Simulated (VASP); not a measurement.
# ScW (P4/mmm) in VASP: relaxation of cell and atoms with PBE

Aim: the relaxation of cell and atoms of ScW with PBE.

Program: VASP 6.6.1. These are calculated values, not measurements. Logs are shortened: lines on timing, memory, paths and dates and some standing lists are left out, and cuts for length are marked.

## Step 1: The cell of the first run

The structure is tetragonal, space group P4/mmm (No. 123). Conventional cell: a = 2.905 Å, b = 2.905 Å, c = 3.582 Å, α = 90.00°, β = 90.00°, γ = 90.00°. Within 3.6 Å of Sc (site symmetry 4/mmm) lie 8 W at 2.73 Å and 6 Sc at 2.90 to 3.58 Å. W (site symmetry 4/mmm) has 8 Sc at 2.73 Å and 6 W at 2.90 to 3.58 Å within 3.6 Å.

The cell was generated, and may not be a known phase.

## Step 2: Relaxation of cell and atoms, PBE

The input, INCAR:

```
SYSTEM = ScW
ALGO = Normal ; EDIFF = 1E-7
EDIFFG = -0.08 ; ENCUT = 500
GGA = PE ; GGA_COMPAT = .FALSE.
IBRION = 2 ; ISIF = 3
ISMEAR = 0 ; LASPH = .TRUE.
LCHARG = .FALSE. ; LREAL = .FALSE.
LWAVE = .FALSE. ; NELM = 120
NELMIN = 4 ; NSW = 36
PREC = Accurate ; SIGMA = 0.2
```

The input, KPOINTS:

```
k-points
0
G
  7 7 6
  0 0 0
```

The input, POSCAR:

```
ScW
1.0
    2.9049081000      0.0000000000      0.0000000000
    0.0000000000      2.9049081000      0.0000000000
    0.0000000000      0.0000000000      3.5818220400
Sc W
1 1
Direct
    0.0000000000      0.0000000000      0.0000000000
    0.5000000000      0.5000000000      0.5000000000
```

Potentials or basis: VASP PAW PBE potentials, release 64 (Sc_sv, W_sv).

Launch:

```bash
$ cat potpaw_PBE.64/Sc_sv/POTCAR potpaw_PBE.64/W_sv/POTCAR > POTCAR
$ mpirun -np 1 vasp_std > vasp.out
```

OUTCAR:

```text
SYSTEM = ScW
   EDIFF = 1E-7
   EDIFFG = -0.08
   ENCUT = 500
   GGA = PE
   IBRION = 2
   ISIF = 3
   ISMEAR = 0
   LASPH = .TRUE.
   LREAL = .FALSE.
   NELM = 120
   NELMIN = 4
   NSW = 36
   PREC = Accurate

 ion  position               nearest neighbor table
   1  0.000  0.000  0.000-   2 2.73   2 2.73   2 2.73   2 2.73   2 2.73   2 2.73   2 2.73   2 2.73

   2  0.500  0.500  0.500-   1 2.73   1 2.73   1 2.73   1 2.73   1 2.73   1 2.73   1 2.73   1 2.73

  LATTYP: Found a simple tetragonal cell.
 ALAT       =     2.9049081000
 C/A-ratio  =     1.2330242186

  Lattice vectors:

 A1 = (   2.9049081000,   0.0000000000,   0.0000000000)
 A2 = (   0.0000000000,   2.9049081000,   0.0000000000)
 A3 = (   0.0000000000,   0.0000000000,   3.5818220400)

Analysis of symmetry for initial positions (statically):
=====================================================================
 Subroutine PRICEL returns:
 Original cell was already a primitive cell.

 Routine SETGRP: Setting up the symmetry group for a
 simple tetragonal supercell.

 Subroutine GETGRP returns: Found 16 space group operations
 (whereof 16 operations were pure point group operations)
 out of a pool of 16 trial point group operations.

The static configuration has the point symmetry D_4h.

Analysis of symmetry for dynamics (positions and initial velocities):
=====================================================================
 Subroutine PRICEL returns:
 Original cell was already a primitive cell.

 Routine SETGRP: Setting up the symmetry group for a
 simple tetragonal supercell.

 Subroutine GETGRP returns: Found 16 space group operations
 (whereof 16 operations were pure point group operations)
 out of a pool of 16 trial point group operations.

The dynamic configuration has the point symmetry D_4h.

 Subroutine INISYM returns: Found 16 space group operations
 (whereof 16 operations are pure point group operations),
 and found     1 'primitive' translations

----------------------------------------------------------------------------------------

                                     Primitive cell

  volume of cell :      30.2252

  direct lattice vectors                    reciprocal lattice vectors
     2.904908100  0.000000000  0.000000000     0.344244969  0.000000000  0.000000000
     0.000000000  2.904908100  0.000000000     0.000000000  0.344244969  0.000000000
     0.000000000  0.000000000  3.581822040     0.000000000  0.000000000  0.279187517

  length of vectors
     2.904908100  2.904908100  3.581822040     0.344244969  0.344244969  0.279187517

  position of ions in fractional coordinates (direct lattice)
     0.000000000  0.000000000  0.000000000
     0.500000000  0.500000000  0.500000000

  ion indices of the primitive-cell ions
   primitive index   ion index
                 1           1
                 2           2

----------------------------------------------------------------------------------------

 KPOINTS: k-points

Automatic generation of k-mesh.
 Grid dimensions read from file:
 generate k-points for:    7    7    6

 Generating k-lattice:

  Cartesian coordinates                     Fractional coordinates (reciprocal lattice)
     0.049177853  0.000000000  0.000000000     0.142857143  0.000000000  0.000000000
     0.000000000  0.049177853  0.000000000     0.000000000  0.142857143  0.000000000
     0.000000000  0.000000000  0.046531253     0.000000000  0.000000000  0.166666667

  Length of vectors
     0.049177853  0.049177853  0.046531253

  Shift w.r.t. Gamma in fractional coordinates (k-lattice)
     0.000000000  0.000000000  0.000000000

 Subroutine IBZKPT returns following result:
 ===========================================

 Found     40 irreducible k-points:

 Following reciprocal coordinates:
            Coordinates               Weight
  0.000000  0.000000  0.000000      1.000000
  0.142857  0.000000  0.000000      4.000000
  0.285714  0.000000  0.000000      4.000000
  0.428571  0.000000  0.000000      4.000000
  0.142857  0.142857  0.000000      4.000000
  0.285714  0.142857  0.000000      8.000000
[... 16 lines left out ...]
  0.285714  0.000000  0.333333      8.000000
  0.428571  0.000000  0.333333      8.000000
 [... further k-points ...]
   k-points           NKPTS =     40   k-points in BZ     NKDIM =     40   number of bands    NBANDS=     16
   number of dos      NEDOS =    301   number of ions     NIONS =      2
   total plane-waves  NPLWV =  16128
   dimension x,y,z NGX =    24 NGY =   24 NGZ =   28
   dimension x,y,z NGXF=    48 NGYF=   48 NGZF=   56
   ions per type =               1   1
   NGX,Y,Z   is equivalent  to a cutoff of  13.74, 13.74, 13.00 a.u.
   NGXF,Y,Z  is equivalent  to a cutoff of  27.47, 27.47, 25.99 a.u.
 SYSTEM =  ScW
   PREC   = accura    normal or accurate (medium, high low for compatibility)
   ISTART =      0    job   : 0-new  1-cont  2-samecut
   ICHARG =      2    charge: 1-file 2-atom 10-const
   ISPIN  =      1    spin polarized calculation?
   LNONCOLLINEAR =      F non collinear calculations
   LSORBIT =      F    spin-orbit coupling
   LASPH  =      T    aspherical Exc in radial PAW
   ENCUT  =  500.0 eV  36.75 Ry    6.06 a.u.   5.30  5.30  6.53*2*pi/ulx,y,z
   NELM   =    120;   NELMIN=  4; NELMDL= -5     # of ELM steps
   EDIFF  = 0.1E-06   stopping-criterion for ELM
   LREAL  =      F    real-space projection
   EDIFFG = -.8E-01   stopping-criterion for IOM
   NSW    =     36    number of steps for IOM
   IBRION =      2    ionic relax: 0-MD 1-quasi-New 2-CG
   NFREE  =      1    steps in history (QN), initial steepest desc. (CG)
   ISIF   =      3    stress and relaxation
   ISYM   =      2    0-nonsym 1-usesym 2-fastsym
   POTIM  = 0.5000    time-step for ionic-motion
   TEBEG  =    0.0;   TEEND  =   0.0 temperature during run
   PSTRESS=    0.0 pullay stress
   NELECT =      25.0000    total number of electrons
   NUPDOWN=      -1.0000    fix difference up-down
   EMIN   =  10.00;   EMAX   =-10.00  energy-range for DOS
   EFERMI =   0.00;   METHOD = LEGACY
   ISMEAR =     0;   SIGMA  =   0.20  broadening in eV -4-tet -1-fermi 0-gaus
   EFERMI_NEDOS =   21; number of points for ismear=-14 and -15
   IALGO  =     38    algorithm
   IMIX   =      4    mixing-type and parameters
     AMIX     =   0.40;   BMIX     =  1.00
     AMIX_MAG =   1.60;   BMIX_MAG =  1.00
  volume/ion in A,a.u.               =      15.11       101.98
  Fermi-wavevector in a.u.,A,eV,Ry     =   1.536734  2.904005 32.130838  2.361550
  Thomas-Fermi vector in A             =   2.643341
   LORBIT       =      0    0 simple, 1 ext, 2 COOP (PROOUT), +10 PAW based schemes
   GGA     = PE    functional components
   LHFCALC =     F    Hartree Fock is set to
   AEXX    =    0.0000 exact exchange contribution
   IVDW    =     0    specifies the selected vdW correction
   LEPSILON=     F    determine dielectric tensor
   LRPA    =     F    only Hartree local field effects (RPA)
 conjugate gradient relaxation of ions
 non-spin polarized calculation
 Gauss-broadening in eV      SIGMA  =   0.20
  energy-cutoff  :      500.00
  volume of cell :       30.23
 maximum number of plane-waves:       784
 NGX is ok and might be reduce to    24

--------------------------------------- Ionic step        1  -------------------------------------------

 number of electron      24.9999997 magnetization

 Free energy of the ion-electron system (eV)
  ---------------------------------------------------
  ext. energy  EPLUGINS =         0.00000000
  ---------------------------------------------------
  free energy    TOTEN  =       -17.36318434 eV

  energy without entropy =      -17.31792761  energy(sigma->0) =      -17.34055598

------------------------ aborting loop because EDIFF is reached ----------------------------------------

  FORCE on cell =-STRESS in cart. coord.  units (eV):
  Direction    XX          YY          ZZ          XY          YZ          ZX
  --------------------------------------------------------------------------------------
  -------------------------------------------------------------------------------------
  Total        7.6831820      7.6831820      7.6821544      0.0000000      0.0000000     -0.0000000
  in kB      407.2704553    407.2704553    407.2159797      0.0000000      0.0000000     -0.0000000
  external PRESSURE =     407.2522968 kB  Pullay stress =       0.0000000 kB
[... 89 lines left out ...]
  FREE ENERGIE OF THE ION-ELECTRON SYSTEM (eV)
  ---------------------------------------------------
  free  energy   TOTEN  =       -18.1031361174 eV

  energy  without entropy=      -18.0439128728  energy(sigma->0) =      -18.07352450

[... ionic steps 4 to 9 ...]

--------------------------------------- Ionic step       10  -------------------------------------------

 number of electron      25.0000005 magnetization

------------------------ aborting loop because EDIFF is reached ----------------------------------------

  FORCE on cell =-STRESS in cart. coord.  units (eV):
  Direction    XX          YY          ZZ          XY          YZ          ZX
  --------------------------------------------------------------------------------------
  -------------------------------------------------------------------------------------
  Total       -0.4177594     -0.4177594      0.5562319      0.0000000      0.0000000     -0.0000000
  in kB      -18.0748336    -18.0748336     24.0660051      0.0000000      0.0000000     -0.0000000
  external PRESSURE =      -4.0278874 kB  Pullay stress =       0.0000000 kB
[... 57 lines left out ...]
  energy  without entropy=      -18.4745029675  energy(sigma->0) =      -18.50065366

--------------------------------------- Ionic step       12  -------------------------------------------

 number of electron      24.9999986 magnetization

 Free energy of the ion-electron system (eV)
  ---------------------------------------------------
  ext. energy  EPLUGINS =         0.00000000
  ---------------------------------------------------
  free energy    TOTEN  =       -18.52823935 eV

  energy without entropy =      -18.47644970  energy(sigma->0) =      -18.50234453

 E-fermi :   7.2552     XC(G=0): -11.9438

 val. band max:        7.2475527463   @ k =   0.4286   0.0000   0.3333
 cond. band min:       7.2905842650   @ k =   0.2857   0.2857   0.1667
 fundamental gap:      0.0430315187
 Fermi energy:         7.2551598643

 k-point     1 :       0.0000    0.0000    0.0000
  band No.  band energies     occupation
      1     -66.4519      2.00000
      2     -41.7430      2.00000
      3     -30.5992      2.00000
      4     -30.2871      2.00000
      5     -30.2871      2.00000
      6     -20.2613      2.00000
[... 8 lines left out ...]
     15       8.7680      0.00000
     16       8.9049      0.00000
[... 420 lines left out ...]
  band No.  band energies     occupation
      1     -66.4059      2.00000
      2     -41.6218      2.00000
      3     -31.0118      2.00000
      4     -30.5147      2.00000
      5     -30.2233      2.00000
      6     -20.8454      2.00000
[... 8 lines left out ...]
     15       8.4198      0.00000
     16       9.2753      0.00000

 [... further k-points ...]

------------------------ aborting loop because EDIFF is reached ----------------------------------------

  FORCE on cell =-STRESS in cart. coord.  units (eV):
  Direction    XX          YY          ZZ          XY          YZ          ZX
  --------------------------------------------------------------------------------------
  -------------------------------------------------------------------------------------
  Total       -0.0363233     -0.0363233     -0.0126010      0.0000000      0.0000000      0.0000000
  in kB       -1.5769878     -1.5769878     -0.5470766      0.0000000      0.0000000      0.0000000
  external PRESSURE =      -1.2336840 kB  Pullay stress =       0.0000000 kB
[... 17 lines left out ...]
  FREE ENERGIE OF THE ION-ELECTRON SYSTEM (eV)
  ---------------------------------------------------
  free  energy   TOTEN  =       -18.5282393543 eV

  energy  without entropy=      -18.4764497034  energy(sigma->0) =      -18.50234453

 reached required accuracy - stopping structural energy minimisation
```

It took 5.8 min on 1 thread of Intel Xeon 8481C, shared host; peak memory 0.16 GiB.

What came out:

- Free energy: -18.5282 eV
- Relaxed volume: 18.45 Å³/atom
- Relaxed cell: a = 2.783 Å, b = 2.783 Å, c = 4.766 Å, α = 90.00°, β = 90.00°, γ = 90.00°
- Space group after relaxing (to 0.1 Å): P4/mmm (No. 123)
- Energy gained by relaxing: 582.5 meV/atom
- Ionic steps: 12
- Pressure after relaxing: -0.1 GPa
- Band gap on the k mesh: zero (an odd number of electrons rules out a gap without spin polarisation)

The path:
```tsv
step	energy change (eV)	largest force (eV/Å)	pressure (GPa)	volume (Å³)
1	0.0000	0.0000	40.73	30.23
2	0.4447	0.0000	-22.47	50.34
3	-0.7400	0.0000	-1.94	37.68
4	-0.7432	0.0000	-0.40	37.24
5	-0.7434	0.0000	0.13	37.09
6	-0.7604	0.0000	0.11	37.16
7	-0.8261	0.0000	0.09	37.30
8	-1.0490	0.0000	-0.65	37.27
9	-0.9366	0.0000	3.47	36.06
10	-1.1549	0.0000	-0.40	37.03
11	-1.1636	0.0000	0.03	36.85
12	-1.1651	0.0000	-0.12	36.90
```

Final structure:
```cif
data_structure
_symmetry_space_group_name_H-M 'P 1'
_symmetry_Int_Tables_number 1
_cell_length_a 2.7825
_cell_length_b 2.7825
_cell_length_c 4.7663
_cell_angle_alpha 90.000
_cell_angle_beta 90.000
_cell_angle_gamma 90.000
_cell_volume 36.90
loop_
_atom_site_label
_atom_site_type_symbol
_atom_site_fract_x
_atom_site_fract_y
_atom_site_fract_z
_atom_site_occupancy
Sc1 Sc 0.00000 0.00000 0.00000 1
W1 W 0.50000 0.50000 0.50000 1
```

Caveat: the volume moved by over 15 % at a fixed basis, so the end points are rough; spin-orbit coupling is left out, which moves the levels of the heavy elements.

The gap in the log of VASP goes by the Fermi energy; the results here count the filled bands.